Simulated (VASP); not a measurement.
**BaO: single point with PBE**

Crystal: BaO.

```
CELL_PARAMETERS angstrom
0.00000 2.49638 2.49638
2.49638 0.00000 2.49638
2.49638 2.49638 0.00000
ATOMIC_POSITIONS crystal
Ba 0.00000 0.00000 0.00000
O 0.50000 0.50000 0.50000
```

- Program: VASP 6.6.1
- Task: single point
- Functional: PBE
- Potentials or basis: VASP PAW PBE potentials, release 64 (Ba_sv, O)
- Cutoff: 600 eV
- k mesh: 4 × 4 × 4
- Occupations: gaussian, width 0.01 eV
- Spin: no spin polarisation

```
Pressure               : 54.6 GPa
Band gap on the k mesh : 0.25 eV, direct
```

Levels at points of the mesh, in eV from the valence-band top:
| k point | band 6 | band 7 | band 8 | band 9 | band 10 | band 11 |
| --- | --- | --- | --- | --- | --- | --- |
| (0.00, 0.00, 0.00) | -1.48 | -1.48 | -1.48 | 3.95 | 3.95 | 3.95 |
| (0.50, 0.00, 0.00) | -3.63 | -3.48 | -3.48 | 4.86 | 7.75 | 7.75 |
| (0.50, 0.50, 0.00) | -0.75 | -0.75 | 0.00 | 0.25 | 7.16 | 10.01 |

Wall time 23 s on 1 thread of Intel Xeon 8259CL, with other jobs on the host, peak memory 0.15 GiB.

Caveat: the k points lie up to 0.54 Å⁻¹ apart; spin-orbit coupling is left out, which moves the levels of the heavy elements. A k mesh can miss the band edges.
